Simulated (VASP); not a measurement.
Write the native input for VASP 6.6.1 that does the following.

```yaml
Task: single point
Functional: PBEsol
Potentials_or_basis: VASP PAW PBE potentials, release 64 (Li_sv)
Cutoff: 750 eV
k_mesh: 17 × 17 × 17
Occupations: fermi-dirac, width 0.1 eV
Spin: no spin polarisation
Dipole_correction: no
Further_INCAR_settings: ALGO = Normal; EDIFF = 1e-06; NBANDS = 8
```

The structure of Li lies in POSCAR:

```
Li
1.0
    1.7098263029      1.7098263029      1.7098263029
   -1.7098263029      1.7098263029      1.7098263029
   -1.7098263029     -1.7098263029      1.7098263029
Li
1
Direct
    0.0000000000      0.0000000000      0.0000000000
```

The input as run:

INCAR

```
SYSTEM = Li
ALGO     = Normal         ! electronic algorithm
EDIFF    = 1E-6           ! SCF threshold, eV
ENCUT    = 750            ! plane-wave cutoff, eV
GGA      = PS             ! functional
GGA_COMPAT= .False.      
ISIF     = 2              ! what is computed and relaxed
ISMEAR   = -1             ! smearing method
LASPH    = .True.         ! aspherical terms in the spheres
LCHARG   = .False.        ! write CHGCAR
LREAL    = .False.        ! projectors in reciprocal space
LWAVE    = .False.        ! write WAVECAR
NBANDS   = 8              ! bands
NELM     = 120            ! most SCF steps
PREC     = Accurate       ! precision mode
SIGMA    = 0.1            ! smearing width, eV
```

KPOINTS

```
k-points
0
Gamma
  17 17 17
  0 0 0
```

Potentials or basis: VASP PAW PBE potentials, release 64 (Li_sv).

Launch:

```bash
$ cat potpaw_PBE.64/Li_sv/POTCAR > POTCAR
$ mpirun -np 1 vasp_std > vasp.out
```

Results of the run:

The pressure is 0.1 GPa and the band gap on the k mesh is zero (an odd number of electrons rules out a gap without spin polarisation).

Caveat: the PAW data sets were made with another functional, which shifts forces and pressure a little.

Run time: 38 s on 1 thread of Intel Xeon 8481C, with other jobs on the host, peak memory 0.17 GiB.
